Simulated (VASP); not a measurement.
# CoO (P1) in VASP: notebook

The runs below take CoO through single point, with PBE+U.

All numbers are computed with VASP 6.6.1; they aren't measurements. Logs are shortened: lines on timing, memory, paths and dates and some standing lists are left out, and cuts for length are marked.

## 1. The cell of the first run

The typed cell holds 4 atoms: a = 5.374 Å, b = 5.374 Å, c = 5.374 Å, α = 33.56°, β = 33.56°, γ = 33.56°.

## 2. Single point, PBE+U, collinear spin, antiferromagnetic start

Input file INCAR:

```
SYSTEM = CoO
PREC = Accurate
ENCUT = 600
EDIFF = 1E-6
ISMEAR = -1
SIGMA = 0.1
LREAL = .False.
LASPH = .True.
NELM = 200
ALGO = Normal
ISIF = 2
LWAVE = .False.
LCHARG = .False.
ISPIN = 2
MAGMOM = -0.95 0.95 0 0
LORBIT = 11
LMAXMIX = 4
LDAU = .True.
LDAUTYPE = 2
LDAUL = 2 -1
LDAUU = 5 0
LDAUJ = 0 0
LDAUPRINT = 1
GGA = PE
NBANDS = 27
GGA_COMPAT = .False.
```

Input file KPOINTS:

```
Automatic mesh
0
Gamma
  3 3 3
  0 0 0
```

Input file POSCAR:

```
CoO
1.0
    4.3878000000      2.1939000000      2.1939000000
    2.1939000000      4.3878000000      2.1939000000
    2.1939000000      2.1939000000      4.3878000000
Co O
2 2
Direct
    0.0011332200      0.0012692300      0.0002703700
    0.4983809800      0.4998757200      0.5008450600
    0.2503678800      0.2507933400      0.2489918000
    0.7487183500      0.7495913300      0.7487786300
```

Potentials or basis: VASP PAW PBE potentials, release 64 (Co, O).

Command:

```bash
cat potpaw_PBE.64/Co/POTCAR potpaw_PBE.64/O/POTCAR > POTCAR
mpirun -np 1 vasp_std > vasp.out
```

OUTCAR:

```text
SYSTEM = CoO
   PREC = Accurate
   ENCUT = 600
   EDIFF = 1E-6
   ISMEAR = -1
   LREAL = .False.
   LASPH = .True.
   NELM = 200
   ISIF = 2
   ISPIN = 2
   LORBIT = 11
   GGA = PE

 ion  position               nearest neighbor table
   1  0.001  0.001  0.000-   4 2.18   4 2.18   4 2.18   3 2.20   3 2.20   3 2.20   2 3.09   2 3.09
                             2 3.09   2 3.12   2 3.12   2 3.12
   2  0.498  0.500  0.501-   3 2.19   4 2.20   3 2.20   4 2.20   3 2.20   4 2.20   1 3.09   1 3.09
                             1 3.09   1 3.12   1 3.12   1 3.12
   3  0.250  0.251  0.249-   2 2.19   2 2.20   1 2.20   2 2.20   1 2.20   1 2.20
   4  0.749  0.750  0.749-   1 2.18   1 2.18   1 2.18   2 2.20   2 2.20   2 2.20

  LATTYP: Found a trigonal (rhomboedric) cell.
 ALAT       =     5.3739355467
 COS(alpha) =     0.8333333333

  Lattice vectors:

 A1 = (   4.3878000000,   2.1939000000,   2.1939000000)
 A2 = (   2.1939000000,   4.3878000000,   2.1939000000)
 A3 = (   2.1939000000,   2.1939000000,   4.3878000000)

Analysis of symmetry for initial positions (statically):
=====================================================================
 Subroutine PRICEL returns:
 Original cell was already a primitive cell.

 Routine SETGRP: Setting up the symmetry group for a
 trigonal (rhombohedral) supercell.

 Subroutine GETGRP returns: Found  1 space group operations
 (whereof  1 operations were pure point group operations)
 out of a pool of 12 trial point group operations.

The static configuration has the point symmetry C_1 .

Analysis of symmetry for dynamics (positions and initial velocities):
=====================================================================
 Subroutine PRICEL returns:
 Original cell was already a primitive cell.

 Routine SETGRP: Setting up the symmetry group for a
 trigonal (rhombohedral) supercell.

 Subroutine GETGRP returns: Found  1 space group operations
 (whereof  1 operations were pure point group operations)
 out of a pool of 12 trial point group operations.

The dynamic configuration has the point symmetry C_1 .

Analysis of structural, dynamic, and magnetic symmetry:
=====================================================================
 Subroutine PRICEL returns:
 Original cell was already a primitive cell.

 Routine SETGRP: Setting up the symmetry group for a
 trigonal (rhombohedral) supercell.

 Subroutine GETGRP returns: Found  1 space group operations
 (whereof  1 operations were pure point group operations)
 out of a pool of 12 trial point group operations.

The overall configuration has the point symmetry C_1 .

 Subroutine INISYM returns: Found  1 space group operations
 (whereof  1 operations are pure point group operations),
 and found     1 'primitive' translations

----------------------------------------------------------------------------------------

                                     Primitive cell

  volume of cell :      42.2387

  direct lattice vectors                    reciprocal lattice vectors
     4.387800000  2.193900000  2.193900000     0.341856967 -0.113952322 -0.113952322
     2.193900000  4.387800000  2.193900000    -0.113952322  0.341856967 -0.113952322
     2.193900000  2.193900000  4.387800000    -0.113952322 -0.113952322  0.341856967

  length of vectors
     5.373935547  5.373935547  5.373935547     0.377937097  0.377937097  0.377937097

  position of ions in fractional coordinates (direct lattice)
     0.001133220  0.001269230  0.000270370
     0.498380980  0.499875720  0.500845060
     0.250367880  0.250793340  0.248991800
     0.748718350  0.749591330  0.748778630

  ion indices of the primitive-cell ions
   primitive index   ion index
                 1           1
                 2           2
[... 133 lines left out ...]
  o =  0.9635  v = -0.5312 -0.6406 -0.0057 -0.5544  0.0011  0.0000  0.0000  0.0000  0.0000  0.0000      0.0000  0.0000  0.0000  0.0000  0.0000  0.0000  0.0000  0.0000  0.0000  0.0000
  o =  0.9710  v =  0.0000  0.0000  0.0000  0.0000  0.0000 -0.3422 -0.8387  0.0028 -0.4236  0.0003      0.0000  0.0000  0.0000  0.0000  0.0000  0.0000  0.0000  0.0000  0.0000  0.0000
  o =  0.9720  v =  0.0000  0.0000  0.0000  0.0000  0.0000 -0.6533 -0.1117 -0.0105  0.7487 -0.0070      0.0000  0.0000  0.0000  0.0000  0.0000  0.0000  0.0000  0.0000  0.0000  0.0000
  o =  0.9723  v =  0.0000  0.0000  0.0000  0.0000  0.0000  0.6752 -0.5329  0.0096  0.5096 -0.0179      0.0000  0.0000  0.0000  0.0000  0.0000  0.0000  0.0000  0.0000  0.0000  0.0000
  o =  1.0048  v =  0.0000  0.0000  0.0000  0.0000  0.0000  0.0100 -0.0035 -0.9662 -0.0077 -0.2574      0.0000  0.0000  0.0000  0.0000  0.0000  0.0000  0.0000  0.0000  0.0000  0.0000
  o =  1.0050  v =  0.0000  0.0000  0.0000  0.0000  0.0000 -0.0105  0.0114  0.2574 -0.0129 -0.9661      0.0000  0.0000  0.0000  0.0000  0.0000  0.0000  0.0000  0.0000  0.0000  0.0000

atom =   2  type =  1  l = 2

 onsite density matrix

spin component  1

  0.9708 -0.0003 -0.0007 -0.0002 -0.0001
 -0.0003  0.9709  0.0003 -0.0002 -0.0004
 -0.0007  0.0003  1.0030  0.0004  0.0001
 -0.0002 -0.0002  0.0004  0.9709  0.0005
 -0.0001 -0.0004  0.0001  0.0005  1.0028

spin component  2

  0.6736  0.1533  0.0587  0.1598  0.0001
  0.1533  0.6428 -0.0337  0.1440  0.0523
  0.0587 -0.0337  0.1221 -0.0333  0.0002
  0.1598  0.1440 -0.0333  0.6563 -0.0505
  0.0001  0.0523  0.0002 -0.0505  0.1198

 occupancies and eigenvectors

  o =  0.1064  v =  0.0000  0.0000  0.0000  0.0000  0.0000  0.0439 -0.1479 -0.2969  0.0942  0.9376      0.0000  0.0000  0.0000  0.0000  0.0000  0.0000  0.0000  0.0000  0.0000  0.0000
  o =  0.1079  v =  0.0000  0.0000  0.0000  0.0000  0.0000 -0.1403  0.0391  0.9365  0.1148  0.2978      0.0000  0.0000  0.0000  0.0000  0.0000  0.0000  0.0000  0.0000  0.0000  0.0000
  o =  0.5184  v =  0.0000  0.0000  0.0000  0.0000  0.0000  0.5548 -0.7929  0.1351  0.1719 -0.1256      0.0000  0.0000  0.0000  0.0000  0.0000  0.0000  0.0000  0.0000  0.0000  0.0000
  o =  0.5189  v =  0.0000  0.0000  0.0000  0.0000  0.0000  0.5494  0.2157  0.1290 -0.7865  0.1281      0.0000  0.0000  0.0000  0.0000  0.0000  0.0000  0.0000  0.0000  0.0000  0.0000
  o =  0.9631  v =  0.0000  0.0000  0.0000  0.0000  0.0000 -0.6072 -0.5491  0.0023 -0.5743  0.0003      0.0000  0.0000  0.0000  0.0000  0.0000  0.0000  0.0000  0.0000  0.0000  0.0000
  o =  0.9704  v =  0.6856  0.5423  0.0033  0.4857  0.0004  0.0000  0.0000  0.0000  0.0000  0.0000      0.0000  0.0000  0.0000  0.0000  0.0000  0.0000  0.0000  0.0000  0.0000  0.0000
  o =  0.9711  v =  0.3900  0.2893  0.0181 -0.8738  0.0196  0.0000  0.0000  0.0000  0.0000  0.0000      0.0000  0.0000  0.0000  0.0000  0.0000  0.0000  0.0000  0.0000  0.0000  0.0000
  o =  0.9711  v =  0.6143 -0.7886  0.0206  0.0133 -0.0092  0.0000  0.0000  0.0000  0.0000  0.0000      0.0000  0.0000  0.0000  0.0000  0.0000  0.0000  0.0000  0.0000  0.0000  0.0000
  o =  1.0028  v = -0.0037  0.0152  0.2671 -0.0127 -0.9634  0.0000  0.0000  0.0000  0.0000  0.0000      0.0000  0.0000  0.0000  0.0000  0.0000  0.0000  0.0000  0.0000  0.0000  0.0000
  o =  1.0031  v =  0.0218 -0.0054 -0.9633 -0.0180 -0.2670  0.0000  0.0000  0.0000  0.0000  0.0000      0.0000  0.0000  0.0000  0.0000  0.0000  0.0000  0.0000  0.0000  0.0000  0.0000

 number of electron      29.9999998 magnetization      -0.0526383

 Free energy of the ion-electron system (eV)
  ---------------------------------------------------
  ext. energy  EPLUGINS =         0.00000000
  ---------------------------------------------------
  free energy    TOTEN  =       -21.37629517 eV

  energy without entropy =      -21.15023092  energy(sigma->0) =      -21.26326305

 E-fermi :   6.4708     XC(G=0): -11.8654

 val. band max:        6.4704744104   @ k =   0.3333   0.0000   0.0000
 cond. band min:       6.5372400471   @ k =   0.3333   0.3333  -0.0000
 fundamental gap:      0.0667656367
 Fermi energy:         6.4708276296

 spin component 1

 k-point     1 :       0.0000    0.0000    0.0000
  band No.  band energies     occupation
      1     -12.2860      1.00000
      2     -11.2203      1.00000
      3      -0.6789      1.00000
      4       0.1864      1.00000
      5       0.2006      1.00000
      6       1.4661      1.00000
[... 409 lines left out ...]
     26      21.7184      0.00000
     27      21.8067      0.00000
 Fermi energy:         6.4708276296

 spin component 2

 k-point     1 :       0.0000    0.0000    0.0000
  band No.  band energies     occupation
      1     -12.3017      1.00000
      2     -11.2355      1.00000
      3      -0.7063      1.00000
      4       0.0357      1.00000
      5       0.0627      1.00000
      6       1.2843      1.00000
[... 409 lines left out ...]
     26      21.7235      0.00000
     27      21.7644      0.00000

------------------------ aborting loop because EDIFF is reached ----------------------------------------

  FORCE on cell =-STRESS in cart. coord.  units (eV):
  Direction    XX          YY          ZZ          XY          YZ          ZX
  --------------------------------------------------------------------------------------
  -------------------------------------------------------------------------------------
  Total       -3.5119208     -3.4234693     -3.4386515      0.2629531      0.2297616      0.2645827
  in kB     -133.2124494   -129.8573538   -130.4332362      9.9742074      8.7152027     10.0360212
  external PRESSURE =    -131.1676798 kB  Pullay stress =       0.0000000 kB

 VOLUME and BASIS-vectors are now :
 -----------------------------------------------------------------------------
  energy-cutoff  :      600.00
  volume of cell :       42.24
      direct lattice vectors                 reciprocal lattice vectors
     4.387800000  2.193900000  2.193900000     0.341856967 -0.113952322 -0.113952322
     2.193900000  4.387800000  2.193900000    -0.113952322  0.341856967 -0.113952322
     2.193900000  2.193900000  4.387800000    -0.113952322 -0.113952322  0.341856967

 POSITION                                       TOTAL-FORCE (eV/Angst)
 -----------------------------------------------------------------------------------
      0.00835      0.00865      0.00646        -0.109861     -0.104969     -0.103236
      4.38228      4.38556      4.38768         0.072882      0.067257      0.054753
      2.19504      2.19598      2.19202         0.021797      0.006466      0.007664
      6.57250      6.57442      6.57263         0.015182      0.031245      0.040819
 -----------------------------------------------------------------------------------
    total drift:                               -0.000009     -0.000006      0.000003

  FREE ENERGIE OF THE ION-ELECTRON SYSTEM (eV)
  ---------------------------------------------------
  free  energy   TOTEN  =       -21.3762951678 eV

  energy  without entropy=      -21.1502309239  energy(sigma->0) =      -21.26326305

 total charge

# of ion       s       p       d       tot
------------------------------------------
    1        0.279   0.312   7.094   7.685
    2        0.274   0.303   7.111   7.689
    3        1.549   3.410   0.000   4.958
    4        1.548   3.416   0.000   4.964
--------------------------------------------------
tot          3.650   7.441  14.205  25.296

 magnetization (x)

# of ion       s       p       d       tot
------------------------------------------
    1       -0.008  -0.004  -2.732  -2.745
    2        0.008   0.004   2.702   2.714
    3       -0.000  -0.006   0.000  -0.006
    4       -0.000  -0.012   0.000  -0.012
--------------------------------------------------
tot         -0.001  -0.017  -0.030  -0.048
```

Wall time 10 min (1 thread of Intel Xeon 8481C, shared host); peak memory 0.41 GiB.

Results:

| Property | Result |
| --- | --- |
| Free energy | -21.3763 eV |
| Pressure | -13.1 GPa |
| Largest force | 0.184 eV/Å |
| Net moment | -0.05 μB per cell |
| Site moments | Co -2.75, +2.71; O -0.01 μB |
| Valence electrons inside the program's atomic spheres | Co 7.68, 7.69; O 4.96 |

Forces in eV/Å, atoms in the order of the input:
```
Co  -0.110 -0.105 -0.103
Co   0.073  0.067  0.055
O    0.022  0.006  0.008
O    0.015  0.031  0.041
```

Eigenvalues of the final occupation matrices:
```
    site  spin  trace               eigenvalues
site 1 d     1   2.19  0.11 0.11 0.50 0.50 0.96
site 1 d     2   4.93  0.97 0.97 0.97 1.00 1.01
site 2 d     1   4.92  0.97 0.97 0.97 1.00 1.00
site 2 d     2   2.21  0.11 0.11 0.52 0.52 0.96
```

Caveat: the k points lie up to 0.79 Å⁻¹ apart. The state reached can hang on the start; a lower one may exist.

[end of part 1 of 2]
